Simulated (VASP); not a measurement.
Runs of VASP 6.6.1 on CdSe. The structure is that of space group F-43m (No. 216), or close to it. The cells are those of the table. 

```tsv
task	level	spin	cell	k mesh	cutoff (eV)	smearing	dipole correction	grid for exact exchange (PRECFOCK)	share of exact exchange	tolerance level	purpose	gap on the mesh (eV)	pressure (GPa)	moment (μB)	relaxed volume (Å³/atom)
relaxation of cell and atoms	PBE	non-collinear, zero start, SOC	relaxed from a = 4.342 Å, angles 60.0°, 2 atoms	6 × 6 × 6	600	fermi-dirac 0.05 eV	no	-	-	-	-	-	0.0	0.00	29.87
single point	HF	off	a = 4.457 Å, angles 60.0°, 2 atoms	4 × 4 × 4	520	fermi-dirac 0.05 eV	no	Normal	1	-	-	(b)	-0.5	-	-
relaxation of cell and atoms	revPBE	off	relaxed from a = 4.342 Å, angles 60.0°, 2 atoms	8 × 8 × 8	600	fermi-dirac 0.05 eV	no	-	-	-	-	(a)	0.0	-	30.80
single point	PBE	non-collinear, zero start, SOC	a = 4.382 Å, angles 60.0°, 2 atoms	6 × 6 × 6	520	fermi-dirac 0.05 eV	no	-	-	-	-	-	(c)	0.00	-
band structure	TB-mBJ	off	a = 4.342 Å, angles 60.0°, 2 atoms	10 × 10 × 10	550	gaussian 0.03 eV	-	-	-	standard	bands	1.89	-	-	-
single point	PBE	non-collinear, zero start, SOC	a = 4.342 Å, angles 60.0°, 2 atoms	6 × 6 × 6	520	fermi-dirac 0.05 eV	no	-	-	-	-	-	1.6	0.00	-
```

Alike in all rows: potentials or basis VASP PAW PBE potentials, release 64 (Cd, Se).

**Question.** Fill in the values left out.

**Answer.** (a) 0.55; (b) 7.40; (c) 0.2.

Caveats: some runs use coarse meshes; the PAW data sets were made with another functional, which shifts forces and pressure a little (at least some runs); semilocal functionals underestimate gaps, and a narrow one can read as zero (at least some runs).

A k mesh can miss the band edges, and rows without SOC leave out spin-orbit coupling on Cd, Se.

Wall time of the runs with 2 atoms in the input: revPBE cell relaxation, 28 s; PBE single point with spin-orbit coupling (2 runs), 38 to 64 s each; PBE cell relaxation with spin-orbit coupling, 1.8 min; HF single point, 9.5 min; TB-mBJ band structure, 10 min. They ran on one MPI rank of AMD EPYC 7R13 (Zen 3) or Intel Xeon 6975P-C (Granite Rapids). Launch command of the longest: `mpirun -np 1 vasp_std > vasp.out`. Each time covers all that its run computed. The hosts were shared with other jobs.
